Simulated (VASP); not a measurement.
# Al (Pm-3m) in VASP: single point with PBE

Aim: the single point of Al with PBE.

Everything below comes from runs of VASP 6.6.1. Logs are shortened: lines on timing, memory, paths and dates and some standing lists are left out, and cuts for length are marked.

### 1 The cell of the first run

Symmetry: Pm-3m, No. 221, cubic system. The conventional cell has a = 2.568 Å, b = 2.568 Å, c = 2.568 Å, α = 90.00°, β = 90.00°, γ = 90.00°. Within 3.4 Å of Al (site symmetry m-3m) lie 6 Al at 2.57 Å.

This isn't the form of Al at room conditions, which is fcc.

### 2 Single point, PBE

File INCAR:

```
PREC     = Accurate       # precision mode
ENCUT    = 520            # plane-wave cutoff, eV
EDIFF    = 1E-7           # SCF threshold, eV
ISMEAR   = 0              # smearing method
SIGMA    = 0.15           # smearing width, eV
LREAL    = F              # projectors in reciprocal space
LASPH    = T              # aspherical terms in the spheres
NELM     = 100            # most SCF steps
ALGO     = Normal         # electronic algorithm
ISIF     = 2              # what is computed and relaxed
LWAVE    = F              # write WAVECAR
LCHARG   = F              # write CHGCAR
GGA      = PE             # functional
NBANDS   = 8              # bands
```

File KPOINTS:

```
regular mesh
0
Gamma
  28 28 28
```

File POSCAR:

```
Al
1.0
   -0.8558791425      1.7117582850      1.7117582850
    1.7117582850     -0.8558791425      1.7117582850
    1.7117582850      1.7117582850     -0.8558791425
Al
1
Direct
    0.0000000000      0.0000000000      0.0000000000
```

Potentials or basis: VASP PAW PBE potentials, release 64 (Al).

Started as:

```bash
$ cat potpaw_PBE.64/Al/POTCAR > POTCAR
$ mpirun -np 1 vasp_std > vasp.out
```

OUTCAR:

```text
PREC = Accurate
   ENCUT = 520
   EDIFF = 1E-7
   ISMEAR = 0
   LREAL = F
   LASPH = T
   NELM = 100
   ISIF = 2
   GGA = PE

 ion  position               nearest neighbor table
   1  0.000  0.000  0.000-

  LATTYP: Found a simple cubic cell.
 ALAT       =     2.5676374275

  Lattice vectors:

 A1 = (  -0.8558791425,   1.7117582850,   1.7117582850)
 A2 = (   1.7117582850,  -0.8558791425,   1.7117582850)
 A3 = (   1.7117582850,   1.7117582850,  -0.8558791425)

Analysis of symmetry for initial positions (statically):
=====================================================================
 Subroutine PRICEL returns:
 Original cell was already a primitive cell.

 Routine SETGRP: Setting up the symmetry group for a
 simple cubic supercell.

 Subroutine GETGRP returns: Found 48 space group operations
 (whereof 48 operations were pure point group operations)
 out of a pool of 48 trial point group operations.

The static configuration has the point symmetry O_h .

Analysis of symmetry for dynamics (positions and initial velocities):
=====================================================================
 Subroutine PRICEL returns:
 Original cell was already a primitive cell.

 Routine SETGRP: Setting up the symmetry group for a
 simple cubic supercell.

 Subroutine GETGRP returns: Found 48 space group operations
 (whereof 48 operations were pure point group operations)
 out of a pool of 48 trial point group operations.

The dynamic configuration has the point symmetry O_h .

 Subroutine INISYM returns: Found 48 space group operations
 (whereof 48 operations are pure point group operations),
 and found     1 'primitive' translations

----------------------------------------------------------------------------------------

                                     Primitive cell

  volume of cell :      16.9278

  direct lattice vectors                    reciprocal lattice vectors
    -0.855879142  1.711758285  1.711758285    -0.129821029  0.259642058  0.259642058
     1.711758285 -0.855879142  1.711758285     0.259642058 -0.129821029  0.259642058
     1.711758285  1.711758285 -0.855879142     0.259642058  0.259642058 -0.129821029

  length of vectors
     2.567637427  2.567637427  2.567637427     0.389463087  0.389463087  0.389463087

  position of ions in fractional coordinates (direct lattice)
     0.000000000  0.000000000  0.000000000

  ion indices of the primitive-cell ions
   primitive index   ion index
                 1           1

----------------------------------------------------------------------------------------

 KPOINTS: regular mesh

Automatic generation of k-mesh.
 Grid dimensions read from file:
 generate k-points for:   28   28   28

 Generating k-lattice:

  Cartesian coordinates                     Fractional coordinates (reciprocal lattice)
    -0.004636465  0.009272931  0.009272931     0.035714286  0.000000000  0.000000000
     0.009272931 -0.004636465  0.009272931     0.000000000  0.035714286  0.000000000
     0.009272931  0.009272931 -0.004636465     0.000000000  0.000000000  0.035714286

  Length of vectors
     0.013909396  0.013909396  0.013909396

  Shift w.r.t. Gamma in fractional coordinates (k-lattice)
     0.000000000  0.000000000  0.000000000

 Subroutine IBZKPT returns following result:
 ===========================================

 Found    680 irreducible k-points:

 Following reciprocal coordinates:
            Coordinates               Weight
  0.000000  0.000000  0.000000      1.000000
  0.035714  0.000000  0.000000      6.000000
  0.071429  0.000000  0.000000      6.000000
  0.107143  0.000000  0.000000      6.000000
  0.142857  0.000000  0.000000      6.000000
  0.178571  0.000000  0.000000      6.000000
[... 16 lines left out ...]
  0.285714  0.035714 -0.000000     24.000000
  0.321429  0.035714  0.000000     24.000000
 [... further k-points ...]
   k-points           NKPTS =    680   k-points in BZ     NKDIM =    680   number of bands    NBANDS=      8
   number of dos      NEDOS =    301   number of ions     NIONS =      1
   total plane-waves  NPLWV =   8000
   dimension x,y,z NGX =    20 NGY =   20 NGZ =   20
   dimension x,y,z NGXF=    40 NGYF=   40 NGZF=   40
   ions per type =               1
   NGX,Y,Z   is equivalent  to a cutoff of  12.95, 12.95, 12.95 a.u.
   NGXF,Y,Z  is equivalent  to a cutoff of  25.90, 25.90, 25.90 a.u.
 SYSTEM =  unknown system
   PREC   = accura    normal or accurate (medium, high low for compatibility)
   ISTART =      0    job   : 0-new  1-cont  2-samecut
   ICHARG =      2    charge: 1-file 2-atom 10-const
   ISPIN  =      1    spin polarized calculation?
   LNONCOLLINEAR =      F non collinear calculations
   LSORBIT =      F    spin-orbit coupling
   LASPH  =      T    aspherical Exc in radial PAW
   ENCUT  =  520.0 eV  38.22 Ry    6.18 a.u.   4.77  4.77  4.77*2*pi/ulx,y,z
   NELM   =    100;   NELMIN=  2; NELMDL= -5     # of ELM steps
   EDIFF  = 0.1E-06   stopping-criterion for ELM
   LREAL  =      F    real-space projection
   EDIFFG = 0.1E-05   stopping-criterion for IOM
   NSW    =      0    number of steps for IOM
   IBRION =     -1    ionic relax: 0-MD 1-quasi-New 2-CG
   NFREE  =      0    steps in history (QN), initial steepest desc. (CG)
   ISIF   =      2    stress and relaxation
   ISYM   =      2    0-nonsym 1-usesym 2-fastsym
   POTIM  = 0.5000    time-step for ionic-motion
   TEBEG  =    0.0;   TEEND  =   0.0 temperature during run
   PSTRESS=    0.0 pullay stress
   NELECT =       3.0000    total number of electrons
   NUPDOWN=      -1.0000    fix difference up-down
   EMIN   =  10.00;   EMAX   =-10.00  energy-range for DOS
   EFERMI =   0.00;   METHOD = LEGACY
   ISMEAR =     0;   SIGMA  =   0.15  broadening in eV -4-tet -1-fermi 0-gaus
   EFERMI_NEDOS =   21; number of points for ismear=-14 and -15
   IALGO  =     38    algorithm
   IMIX   =      4    mixing-type and parameters
     AMIX     =   0.40;   BMIX     =  1.00
     AMIX_MAG =   1.60;   BMIX_MAG =  1.00
  volume/ion in A,a.u.               =      16.93       114.23
  Fermi-wavevector in a.u.,A,eV,Ry     =   0.919563  1.737722 11.505037  0.845596
  Thomas-Fermi vector in A             =   2.044771
   LORBIT       =      0    0 simple, 1 ext, 2 COOP (PROOUT), +10 PAW based schemes
   GGA     = PE    functional components
   LHFCALC =     F    Hartree Fock is set to
   AEXX    =    0.0000 exact exchange contribution
   IVDW    =     0    specifies the selected vdW correction
   LEPSILON=     F    determine dielectric tensor
   LRPA    =     F    only Hartree local field effects (RPA)
 non-spin polarized calculation
 Gauss-broadening in eV      SIGMA  =   0.15
  energy-cutoff  :      520.00
  volume of cell :       16.93
 maximum number of plane-waves:       480
 NGX is ok and might be reduce to    20

 number of electron       3.0000000 magnetization

 Free energy of the ion-electron system (eV)
  ---------------------------------------------------
  ext. energy  EPLUGINS =         0.00000000
  ---------------------------------------------------
  free energy    TOTEN  =        -3.25229274 eV

  energy without entropy =       -3.24719371  energy(sigma->0) =       -3.24974323

 E-fermi :   7.2703     XC(G=0): -10.0467

 val. band max:        7.2544865450   @ k =   0.3929   0.3571   0.1071
 cond. band min:       7.2739727663   @ k =   0.4286   0.4286   0.1429
 fundamental gap:      0.0194862213
 Fermi energy:         7.2702987285

 k-point     1 :       0.0000    0.0000    0.0000
  band No.  band energies     occupation
      1      -3.3276      2.00000
      2      15.7131      0.00000
      3      15.7131      0.00000
      4      17.7921      0.00000
      5      17.7921      0.00000
      6      17.7921      0.00000
      7      24.9551      0.00000
      8      33.8311      0.00000

 k-point     2 :       0.0357    0.0000    0.0000
  band No.  band energies     occupation
      1      -3.2991      2.00000
      2      15.1955      0.00000
      3      15.7372      0.00000
      4      17.8154      0.00000
      5      17.8154      0.00000
      6      18.2569      0.00000
      7      25.0701      0.00000
      8      33.5814      0.00000

 k-point     3 :       0.0714    0.0000    0.0000
  band No.  band energies     occupation
      1      -3.2138      2.00000
      2      14.1953      0.00000
      3      15.8092      0.00000
      4      17.8853      0.00000
      5      17.8853      0.00000
      6      19.0943      0.00000
      7      25.4180      0.00000
      8      32.9322      0.00000

 k-point     4 :       0.1071    0.0000    0.0000
  band No.  band energies     occupation
      1      -3.0717      2.00000
      2      13.0840      0.00000
      3      15.9285      0.00000
      4      18.0017      0.00000
      5      18.0017      0.00000
      6      19.9269      0.00000
      7      26.0007      0.00000
      8      32.0643      0.00000

 k-point     5 :       0.1429    0.0000    0.0000
  band No.  band energies     occupation
      1      -2.8731      2.00000
      2      11.9481      0.00000
      3      16.0935      0.00000
      4      18.1648      0.00000
      5      18.1648      0.00000
      6      20.6744      0.00000
      7      26.8031      0.00000
      8      31.0995      0.00000
[... 177 lines left out ...]
 k-point    22 :       0.2500    0.0357   -0.0000
  band No.  band energies     occupation
      1      -1.9136      2.00000
      2       8.6470      0.00000
      3      16.4396      0.00000
      4      18.9576      0.00000
      5      19.1231      0.00000
      6      22.7268      0.00000
      7      27.6327      0.00000
      8      28.1525      0.00000

 k-point    23 :       0.2857    0.0357   -0.0000
  band No.  band energies     occupation
      1      -1.4932      2.00000
      2       7.5998      0.00189
      3      16.7643      0.00000
      4      19.3076      0.00000
      5      19.4617      0.00000
      6      23.2499      0.00000
      7      26.6982      0.00000
      8      27.2115      0.00000

 k-point    24 :       0.3214    0.0357    0.0000
  band No.  band energies     occupation
      1      -1.0189      2.00000
      2       6.5908      2.00000
      3      17.1129      0.00000
      4      19.7042      0.00000
      5      19.8382      0.00000
      6      23.7463      0.00000
      7      25.8220      0.00000
      8      26.3080      0.00000

 [... further k-points ...]

------------------------ aborting loop because EDIFF is reached ----------------------------------------

  FORCE on cell =-STRESS in cart. coord.  units (eV):
  Direction    XX          YY          ZZ          XY          YZ          ZX
  --------------------------------------------------------------------------------------
  -------------------------------------------------------------------------------------
  Total        1.5323854      1.5323854      1.5323854      0.0000000      0.0000000      0.0000000
  in kB      145.0365636    145.0365636    145.0365636      0.0000000      0.0000000      0.0000000
  external PRESSURE =     145.0365636 kB  Pullay stress =       0.0000000 kB

 VOLUME and BASIS-vectors are now :
 -----------------------------------------------------------------------------
  energy-cutoff  :      520.00
  volume of cell :       16.93
      direct lattice vectors                 reciprocal lattice vectors
    -0.855879142  1.711758285  1.711758285    -0.129821029  0.259642058  0.259642058
     1.711758285 -0.855879142  1.711758285     0.259642058 -0.129821029  0.259642058
     1.711758285  1.711758285 -0.855879142     0.259642058  0.259642058 -0.129821029

 POSITION                                       TOTAL-FORCE (eV/Angst)
 -----------------------------------------------------------------------------------
      0.00000      0.00000      0.00000         0.000000      0.000000      0.000000
 -----------------------------------------------------------------------------------
    total drift:                                0.000000      0.000000     -0.000000

  FREE ENERGIE OF THE ION-ELECTRON SYSTEM (eV)
  ---------------------------------------------------
  free  energy   TOTEN  =        -3.2522927415 eV

  energy  without entropy=       -3.2471937124  energy(sigma->0) =       -3.24974323
```

It took 39 s on 1 thread of Intel Xeon 6975P-C (Granite Rapids), shared host; peak memory 0.18 GiB.

What came out:

```yaml
Free_energy: -3.2523 eV
Pressure: 14.5 GPa
Band_gap_on_the_k_mesh: zero (an odd number of electrons rules out a gap without spin polarisation)
```

Levels at points of the mesh, in eV from the Fermi level:
| k point | band 1 | band 2 | band 3 | band 4 | band 5 | band 6 |
| --- | --- | --- | --- | --- | --- | --- |
| (0.00, 0.00, 0.00) | -10.60 | 8.44 | 8.44 | 10.52 | 10.52 | 10.52 |
| (0.50, 0.00, 0.00) | -5.46 | -4.79 | 11.37 | 14.84 | 14.84 | 15.41 |
| (0.50, 0.50, 0.00) | -0.60 | -0.60 | 0.41 | 1.82 | 18.39 | 18.39 |
| (0.50, 0.50, 0.50) | 3.49 | 3.49 | 3.49 | 5.66 | 5.66 | 5.66 |

Caveat: the cell stands under pressure.
